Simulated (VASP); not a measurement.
Runs of VASP 6.6.1 on KF. The structure is cubic, space group Pm-3m (No. 221). The conventional cell has a = 3.179 Å, b = 3.179 Å, c = 3.179 Å, α = 90.00°, β = 90.00°, γ = 90.00°. K (site symmetry m-3m) has 8 F at 2.75 Å and 6 K at 3.18 Å within 3.6 Å. F (site symmetry m-3m) has 8 K at 2.75 Å and 6 F at 3.18 Å within 3.6 Å. 

```tsv
level	smearing	share of exact exchange	screening parameter	gap on the mesh (eV)	pressure (GPa)
PBE-based screened hybrid with 30 % exact exchange	gaussian 0.01 eV	0.3	0.2078 1/Å	9.33	1.5
PBE-based screened hybrid with 5 % exact exchange	gaussian 0.01 eV	0.05	0.1 1/Å	7.29	(a)
HSE06	fermi-dirac 0.5 eV	0.25	0.2079 1/Å	(b)	1.7
PBE-based screened hybrid with 30 % exact exchange	gaussian 0.01 eV	0.3	0.5 1/Å	8.40	1.5
PBE-based screened hybrid with 20 % exact exchange	gaussian 0.01 eV	0.2	0.5 1/Å	7.86	2.0
```

Alike in all rows: task single point; potentials or basis VASP PAW PBE potentials, release 64 (K_sv, F); no spin polarisation; cell as given; k mesh 4 × 4 × 4; cutoff (eV) 520.

Q: Estimate the missing entries.

A: (a) 2.7; (b) 8.90.

Caveats: all runs use coarse meshes; the structure was generated, so it needn't be the stable form of KF; the PAW data sets were made with another functional, which shifts forces and pressure a little; so wide a smearing shifts energies and pressures (at least some runs).

A k mesh can miss the band edges.

Time and hardware: 5 timed runs behind this (inputs of 2 atoms) took 2.4 to 5.5 min of wall time each (median 3.1 min), on one MPI rank of AMD EPYC 7R13 (Zen 3). Of these: HSE06 single point, 5.5 min. Launch command: `mpirun -np 1 vasp_std > vasp.out`. The hosts were shared with other jobs, which can slow a run.
